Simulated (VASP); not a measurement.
Write the native input for VASP 6.6.1 that does the following.

* Task: single point
* Functional: r2SCAN
* Potentials or basis: VASP PAW PBE potentials, release 64 (Bi_d, As, Te)
* Cutoff: 520 eV
* k mesh: 8 × 8 × 8
* Occupations: gaussian, width 0.01 eV
* Spin: no spin polarisation
* Dipole correction: no
* Further INCAR settings: ALGO = Normal; EDIFF = 1e-07; NBANDS = 27

The system is BiTe3As.

```
Bi As Te
1.0
     2.10828    1.21721   10.19593
    -2.10828    1.21721   10.19593
     0.00000   -2.43443   10.19593
Bi As Te
1 1 3
Direct
  0.39608 0.39608 0.39608
  0.60185 0.60185 0.60185
  0.21957 0.21957 0.21957
  0.78896 0.78896 0.78896
  0.99354 0.99354 0.99354
```

One way to write it, as run:

POSCAR

```
BiTe3As
1.0
    2.1082753016      1.2172133145     10.1959314710
   -2.1082753016      1.2172133145     10.1959314710
    0.0000000000     -2.4344266241     10.1959314716
Bi As Te
1 1 3
Direct
    0.3960762434      0.3960762434      0.3960762434
    0.6018489641      0.6018489641      0.6018489641
    0.2195745793      0.2195745793      0.2195745793
    0.7889629417      0.7889629417      0.7889629417
   -0.0064627285     -0.0064627285     -0.0064627285
```

INCAR.step1

```
SYSTEM = BiTe3As
PREC = Accurate
ENCUT = 520
ISMEAR = 0
SIGMA = 0.01
LREAL = .FALSE.
LASPH = .TRUE.
NELM = 100
NBANDS = 27
GGA = PE
ALGO = Normal
EDIFF = 1E-4
LWAVE = .TRUE.
LCHARG = .FALSE.
```

INCAR.step2

```
SYSTEM = BiTe3As
PREC = Accurate
ENCUT = 520
EDIFF = 1E-7
ISMEAR = 0
SIGMA = 0.01
LREAL = .FALSE.
LASPH = .TRUE.
NELM = 100
ALGO = Normal
ISIF = 2
LWAVE = .FALSE.
LCHARG = .FALSE.
METAGGA = R2SCAN
LMIXTAU = .TRUE.
NBANDS = 27
ISTART = 1
```

KPOINTS

```
regular mesh
0
G
  8 8 8
  0 0 0
```

Potentials or basis: VASP PAW PBE potentials, release 64 (Bi_d, As, Te).

Run with:

```console
$ cat potpaw_PBE.64/Bi_d/POTCAR potpaw_PBE.64/As/POTCAR potpaw_PBE.64/Te/POTCAR > POTCAR
$ cp INCAR.step1 INCAR
$ mpirun -np 1 vasp_std > vasp.out
$ cp INCAR.step2 INCAR
$ mpirun -np 1 vasp_std > vasp.out
```

Results of the run:

```json
{"Pressure": "0.9 GPa", "Largest force": "0.043 eV/Å", "Band gap on the k mesh": "0.55 eV"}
```

Caveat: the PAW data sets were made with another functional, which shifts forces and pressure a little; spin-orbit coupling is left out, which moves the levels of the heavy elements.

Run time: 54 min on 1 thread of Intel(R) Xeon(R) 6975P-C (Granite Rapids) (shared host), peak memory 1.3 GiB.
